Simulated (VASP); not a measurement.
# Si4O7 (a cell with a defect) in VASP: single point with PBE

Aim: the single point of Si4O7 (a cell with a defect) with PBE.

Everything below comes from runs of VASP 6.6.1. Logs are shortened: lines on timing, memory, paths and dates and some standing lists are left out, and cuts for length are marked.

## 1. The cell of the first run

The cell holds a defect, 11 atoms: a = 5.018 Å, b = 5.018 Å, c = 5.018 Å, α = 106.70°, β = 106.70°, γ = 115.16°.

## 2. Single point, PBE

INCAR

```
ALGO = Normal ; EDIFF = 1E-6
ENCUT = 520 ; GGA = PE
ISIF = 2 ; ISMEAR = 0
LASPH = T ; LCHARG = F
LREAL = F ; LWAVE = F
NBANDS = 40 ; NELM = 80
PREC = Accurate ; SIGMA = 0.05
```

KPOINTS

```
k-points
0
Gamma
  6 6 6
```

POSCAR

```
Si4O7
1.0
    0.0000000000      4.2357990674     -2.6899428419
    0.0000000000     -4.2357990674     -2.6899428419
   -4.2357990674      0.0000000000      2.6899428419
Si O
4 7
Direct
    0.2500000000      0.7500000000      0.5000000000
    0.7500000000      0.2500000000      0.5000000000
    0.0000000000      0.0000000000      1.0000000000
    0.5000000000      0.5000000000      1.0000000000
    1.0000000000      0.3069827092      0.3069827092
    0.5569827092      0.7500000000      0.8069827092
    0.0569827092      0.2500000000      0.8069827092
    0.0000000000      0.6930172908      0.6930172908
    0.4791330169      0.1447629681      0.6238959850
    0.9430172908      0.7500000000      0.1930172908
    0.4430172908      0.2500000000      0.1930172908
```

Potentials or basis: VASP PAW PBE potentials, release 64 (Si, O).

The run is started by

```bash
$ cat potpaw_PBE.64/Si/POTCAR potpaw_PBE.64/O/POTCAR > POTCAR
$ mpirun -np 1 vasp_std > vasp.out
```

OUTCAR:

```text
EDIFF = 1E-6
   ENCUT = 520
   GGA = PE
   ISIF = 2
   ISMEAR = 0
   LASPH = T
   LREAL = F
   NELM = 80
   PREC = Accurate

 ion  position               nearest neighbor table
   1  0.250  0.750  0.500-   9 1.61   8 1.77   5 1.77   6 1.84  10 1.84   2 2.69   2 2.69
   2  0.750  0.250  0.500-   9 1.61   8 1.77   5 1.77   7 1.84  11 1.84   1 2.69   1 2.69
   3  0.000  0.000  0.000-   6 1.77   7 1.77  10 1.77  11 1.77   5 1.84   8 1.84   4 2.69   4 2.69

   4  0.500  0.500  0.000-   6 1.77   7 1.77  10 1.77  11 1.77   9 2.13   3 2.69   3 2.69
   5  0.000  0.307  0.307-   1 1.77   2 1.77   3 1.84
   6  0.557  0.750  0.807-   3 1.77   4 1.77   1 1.84
   7  0.057  0.250  0.807-   3 1.77   4 1.77   2 1.84
   8  0.000  0.693  0.693-   1 1.77   2 1.77   3 1.84
   9  0.479  0.145  0.624-   1 1.61   2 1.61   4 2.13
  10  0.943  0.750  0.193-   3 1.77   4 1.77   1 1.84
  11  0.443  0.250  0.193-   3 1.77   4 1.77   2 1.84

  LATTYP: Found a body centered tetragonal cell.
 ALAT       =     5.9903244886
 C/A-ratio  =     0.8980958701

  Lattice vectors:

 A1 = (   0.0000000000,   4.2357990674,  -2.6899428419)
 A2 = (   0.0000000000,  -4.2357990674,  -2.6899428419)
 A3 = (  -4.2357990674,   0.0000000000,   2.6899428419)

Analysis of symmetry for initial positions (statically):
=====================================================================
 Subroutine PRICEL returns:
 Original cell was already a primitive cell.

 Routine SETGRP: Setting up the symmetry group for a
 body centered tetragonal supercell.

 Subroutine GETGRP returns: Found  2 space group operations
 (whereof  2 operations were pure point group operations)
 out of a pool of 16 trial point group operations.

The static configuration has the point symmetry C_1h.

Analysis of symmetry for dynamics (positions and initial velocities):
=====================================================================
 Subroutine PRICEL returns:
 Original cell was already a primitive cell.

 Routine SETGRP: Setting up the symmetry group for a
 body centered tetragonal supercell.

 Subroutine GETGRP returns: Found  2 space group operations
 (whereof  2 operations were pure point group operations)
 out of a pool of 16 trial point group operations.

The dynamic configuration has the point symmetry C_1h.

 Subroutine INISYM returns: Found  2 space group operations
 (whereof  2 operations are pure point group operations),
 and found     1 'primitive' translations

----------------------------------------------------------------------------------------

                                     Primitive cell

  volume of cell :      96.5259

  direct lattice vectors                    reciprocal lattice vectors
     0.000000000  4.235799067 -2.689942842    -0.118041482  0.118041482 -0.185877556
     0.000000000 -4.235799067 -2.689942842    -0.118041482 -0.118041482 -0.185877556
    -4.235799067  0.000000000  2.689942842    -0.236082964  0.000000000  0.000000000

  length of vectors
     5.017747127  5.017747127  5.017747127     0.249836044  0.249836044  0.236082964

  position of ions in fractional coordinates (direct lattice)
     0.250000000  0.750000000  0.500000000
     0.750000000  0.250000000  0.500000000
     0.000000000  0.000000000  0.000000000
     0.500000000  0.500000000  0.000000000
     0.000000000  0.306982709  0.306982709
     0.556982709  0.750000000  0.806982709
     0.056982709  0.250000000  0.806982709
     0.000000000  0.693017291  0.693017291
     0.479133017  0.144762968  0.623895985
     0.943017291  0.750000000  0.193017291
     0.443017291  0.250000000  0.193017291

  ion indices of the primitive-cell ions
   primitive index   ion index
                 1           1
                 2           2
                 3           3
                 4           4
                 5           5
                 6           6
                 7           7
                 8           8
                 9           9
                10          10
                11          11

----------------------------------------------------------------------------------------

 KPOINTS: k-points

Automatic generation of k-mesh.
 Grid dimensions read from file:
 generate k-points for:    6    6    6

 Generating k-lattice:

  Cartesian coordinates                     Fractional coordinates (reciprocal lattice)
    -0.019673580  0.019673580 -0.030979593     0.166666667  0.000000000  0.000000000
    -0.019673580 -0.019673580 -0.030979593     0.000000000  0.166666667  0.000000000
    -0.039347161  0.000000000  0.000000000     0.000000000  0.000000000  0.166666667

  Length of vectors
     0.041639341  0.041639341  0.039347161

  Shift w.r.t. Gamma in fractional coordinates (k-lattice)
     0.000000000  0.000000000  0.000000000

 Subroutine IBZKPT returns following result:
 ===========================================

 Found     68 irreducible k-points:

 Following reciprocal coordinates:
            Coordinates               Weight
  0.000000  0.000000  0.000000      1.000000
  0.166667  0.000000 -0.000000      4.000000
  0.166667  0.000000 -0.166667      4.000000
  0.333333  0.000000  0.000000      4.000000
  0.333333  0.000000 -0.333333      4.000000
  0.500000 -0.000000  0.000000      2.000000
[... 16 lines left out ...]
  0.000000  0.000000  0.166667      2.000000
  0.333333  0.333333  0.000000      4.000000
 [... further k-points ...]
   k-points           NKPTS =     68   k-points in BZ     NKDIM =     68   number of bands    NBANDS=     40
   number of dos      NEDOS =    301   number of ions     NIONS =     11
   total plane-waves  NPLWV =  64000
   dimension x,y,z NGX =    40 NGY =   40 NGZ =   40
   dimension x,y,z NGXF=    80 NGYF=   80 NGZF=   80
   ions per type =               4   7
   NGX,Y,Z   is equivalent  to a cutoff of  13.25, 13.25, 13.25 a.u.
   NGXF,Y,Z  is equivalent  to a cutoff of  26.51, 26.51, 26.51 a.u.
 SYSTEM =  unknown system
   PREC   = accura    normal or accurate (medium, high low for compatibility)
   ISTART =      0    job   : 0-new  1-cont  2-samecut
   ICHARG =      2    charge: 1-file 2-atom 10-const
   ISPIN  =      1    spin polarized calculation?
   LNONCOLLINEAR =      F non collinear calculations
   LSORBIT =      F    spin-orbit coupling
   LASPH  =      T    aspherical Exc in radial PAW
   ENCUT  =  520.0 eV  38.22 Ry    6.18 a.u.   9.33  9.33  9.33*2*pi/ulx,y,z
   NELM   =     80;   NELMIN=  2; NELMDL= -5     # of ELM steps
   EDIFF  = 0.1E-05   stopping-criterion for ELM
   LREAL  =      F    real-space projection
   EDIFFG = 0.1E-04   stopping-criterion for IOM
   NSW    =      0    number of steps for IOM
   IBRION =     -1    ionic relax: 0-MD 1-quasi-New 2-CG
   NFREE  =      0    steps in history (QN), initial steepest desc. (CG)
   ISIF   =      2    stress and relaxation
   ISYM   =      2    0-nonsym 1-usesym 2-fastsym
   POTIM  = 0.5000    time-step for ionic-motion
   TEBEG  =    0.0;   TEEND  =   0.0 temperature during run
   PSTRESS=    0.0 pullay stress
   NELECT =      58.0000    total number of electrons
   NUPDOWN=      -1.0000    fix difference up-down
   EMIN   =  10.00;   EMAX   =-10.00  energy-range for DOS
   EFERMI =   0.00;   METHOD = LEGACY
   ISMEAR =     0;   SIGMA  =   0.05  broadening in eV -4-tet -1-fermi 0-gaus
   EFERMI_NEDOS =   21; number of points for ismear=-14 and -15
   IALGO  =     38    algorithm
   IMIX   =      4    mixing-type and parameters
     AMIX     =   0.40;   BMIX     =  1.00
     AMIX_MAG =   1.60;   BMIX_MAG =  1.00
  volume/ion in A,a.u.               =       8.78        59.22
  Fermi-wavevector in a.u.,A,eV,Ry     =   1.381453  2.610568 25.965543  1.908414
  Thomas-Fermi vector in A             =   2.506236
   LORBIT       =      0    0 simple, 1 ext, 2 COOP (PROOUT), +10 PAW based schemes
   GGA     = PE    functional components
   LHFCALC =     F    Hartree Fock is set to
   AEXX    =    0.0000 exact exchange contribution
   IVDW    =     0    specifies the selected vdW correction
   LEPSILON=     F    determine dielectric tensor
   LRPA    =     F    only Hartree local field effects (RPA)
 non-spin polarized calculation
 Gauss-broadening in eV      SIGMA  =   0.05
  energy-cutoff  :      520.00
  volume of cell :       96.53
 maximum number of plane-waves:      2644
 NGX is ok and might be reduce to    40

 number of electron      58.0000011 magnetization

 Free energy of the ion-electron system (eV)
  ---------------------------------------------------
  ext. energy  EPLUGINS =         0.00000000
  ---------------------------------------------------
  free energy    TOTEN  =       -80.17996075 eV

  energy without entropy =      -80.17996075  energy(sigma->0) =      -80.17996075

 E-fermi :  10.0665     XC(G=0): -11.7088

 val. band max:        9.7829844963   @ k =   0.5000   0.5000   0.5000
 cond. band min:      11.2818630777   @ k =   0.5000  -0.0000   0.5000
 fundamental gap:      1.4988785813
 Fermi energy:        10.0665285637

 k-point     1 :       0.0000    0.0000    0.0000
  band No.  band energies     occupation
      1     -15.0078      2.00000
      2     -12.7599      2.00000
      3     -12.3539      2.00000
      4     -11.8183      2.00000
      5     -11.7458      2.00000
      6     -11.4079      2.00000
[... 32 lines left out ...]
     39      18.3137      0.00000
     40      18.6057      0.00000

 k-point     2 :       0.1667    0.0000   -0.0000
  band No.  band energies     occupation
      1     -14.8594      2.00000
      2     -12.8753      2.00000
      3     -12.4410      2.00000
      4     -12.1412      2.00000
      5     -11.5097      2.00000
      6     -11.3600      2.00000
[... 935 lines left out ...]
     39      18.3058      0.00000
     40      19.0237      0.00000

 k-point    24 :       0.3333    0.3333    0.0000
  band No.  band energies     occupation
      1     -13.8820      2.00000
      2     -13.4980      2.00000
      3     -13.2254      2.00000
      4     -12.4866      2.00000
      5     -11.3882      2.00000
      6     -11.2119      2.00000
[... 32 lines left out ...]
     39      18.0169      0.00000
     40      18.5903      0.00000

 [... further k-points ...]

------------------------ aborting loop because EDIFF is reached ----------------------------------------

  FORCE on cell =-STRESS in cart. coord.  units (eV):
  Direction    XX          YY          ZZ          XY          YZ          ZX
  --------------------------------------------------------------------------------------
  -------------------------------------------------------------------------------------
  Total        1.9995314      1.7866155      5.5961345     -0.8135204      0.0000000      0.0000000
  in kB       33.1890686     29.6550000     92.8870092    -13.5031565      0.0000000      0.0000000
  external PRESSURE =      51.9103592 kB  Pullay stress =       0.0000000 kB

 VOLUME and BASIS-vectors are now :
 -----------------------------------------------------------------------------
  energy-cutoff  :      520.00
  volume of cell :       96.53
      direct lattice vectors                 reciprocal lattice vectors
     0.000000000  4.235799067 -2.689942842    -0.118041482  0.118041482 -0.185877556
     0.000000000 -4.235799067 -2.689942842    -0.118041482 -0.118041482 -0.185877556
    -4.235799067  0.000000000  2.689942842    -0.236082964  0.000000000  0.000000000

 POSITION                                       TOTAL-FORCE (eV/Angst)
 -----------------------------------------------------------------------------------
     -2.11790     -2.11790     -1.34497         2.194838      2.289808      1.426939
     -2.11790      2.11790     -1.34497         2.194838      2.289808     -1.426939
      0.00000      0.00000      0.00000        -0.227278     -0.106975      0.000000
      0.00000      0.00000     -2.68994        -1.638454     -1.667058      0.000000
     -1.30032     -1.30032      0.00000         0.213666      0.182539     -0.000000
     -3.41822     -0.81758     -1.34497         0.434024      0.141914     -0.134523
     -3.41822     -0.81758      1.34497         0.434024      0.141914      0.134523
     -2.93548     -2.93548      0.00000        -0.102705     -0.088655      0.000000
     -2.64270      1.41632      0.00000        -5.407383     -3.783073      0.000000
     -0.81758      0.81758     -4.03491         0.952215      0.299889      0.514132
     -0.81758      0.81758     -1.34497         0.952215      0.299889     -0.514132
 -----------------------------------------------------------------------------------
    total drift:                                0.000669      0.000254     -0.000000

  FREE ENERGIE OF THE ION-ELECTRON SYSTEM (eV)
  ---------------------------------------------------
  free  energy   TOTEN  =       -80.1799607460 eV

  energy  without entropy=      -80.1799607460  energy(sigma->0) =      -80.17996075
```

Wall time 3.1 min (1 thread of Intel Xeon Platinum 8559C (Emerald Rapids), shared host); peak memory 0.34 GiB.

Results:

| Item | Value |
| --- | --- |
| Free energy | -80.1800 eV |
| Pressure | 5.2 GPa |
| Largest force | 6.599 eV/Å |
| Band gap on the k mesh | 1.50 eV |

Forces in eV/Å, atoms in the order of the input:
```
Si   2.195  2.290  1.427
Si   2.195  2.290 -1.427
Si  -0.227 -0.107  0.000
Si  -1.638 -1.667  0.000
O    0.214  0.183  0.000
O    0.434  0.142 -0.135
O    0.434  0.142  0.135
O   -0.103 -0.089  0.000
O   -5.407 -3.783  0.000
O    0.952  0.300  0.514
O    0.952  0.300 -0.514
```

Stress tensor (GPa, compression positive):
```
 3.32 -1.35  0.00
-1.35  2.97  0.00
 0.00  0.00  9.29
```

Caveat: the cell differs from its parent crystal (atoms taken out, atom 9 moved 0.125 of the way to it and -0.125 Å across, host rigid).
